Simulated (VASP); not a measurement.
A run of VASP 6.6.1:

The input POSCAR:

```
Ba3PN
1.0
    5.4507260000      0.0000000000      0.0000000000
    0.0000000000      5.4507260000      0.0000000000
    0.0000000000      0.0000000000      5.4507260000
Ba P N
3 1 1
Direct
    0.0000000000      0.5000000000      0.5000000000
    0.5000000000      0.0000000000      0.5000000000
    0.5000000000      0.5000000000      0.0000000000
    0.0000000000      0.0000000000      0.0000000000
    0.5000000000      0.5000000000      0.5000000000
```

File INCAR.step1:

```
SYSTEM = Ba3PN
ALGO = Normal ; EDIFF = 1E-4
ENCUT = 600 ; GGA = PE
ISMEAR = -1 ; LASPH = .True.
LCHARG = .False. ; LREAL = .False.
LWAVE = .True. ; NELM = 100
PREC = Accurate ; SIGMA = 0.02
```

File INCAR.step2:

```
SYSTEM = Ba3PN
ALGO = Normal ; EDIFF = 1E-6
EDIFFG = -0.02 ; ENCUT = 600
IBRION = 2 ; ISIF = 3
ISMEAR = -1 ; ISTART = 1
LASPH = .True. ; LCHARG = .False.
LMIXTAU = .True. ; LREAL = .False.
LWAVE = .False. ; METAGGA = R2SCAN
NELM = 100 ; NSW = 80
PREC = Accurate ; PSTRESS = 60.0
SIGMA = 0.02
```

Contents of KPOINTS:

```
k-points
0
Gamma
  4 4 4
  0 0 0
```

Potentials or basis: VASP PAW PBE potentials, release 64 (Ba_sv, P, N).

Command:

```console
$ cat potpaw_PBE.64/Ba_sv/POTCAR potpaw_PBE.64/P/POTCAR potpaw_PBE.64/N/POTCAR > POTCAR
$ cp INCAR.step1 INCAR
$ mpirun -np 1 vasp_std > vasp.out
$ cp INCAR.step2 INCAR
$ mpirun -np 1 vasp_std > vasp.out
```

Hardware: 1 thread of Intel(R) Xeon(R) 6975P-C (Granite Rapids), with other jobs on the host.

Q: How long does it take, and how much memory?

A: Wall time 4.8 min on 1 thread of Intel(R) Xeon(R) 6975P-C (Granite Rapids), with other jobs on the host, peak memory 0.38 GiB. Counts: k points 10, ion steps 3.
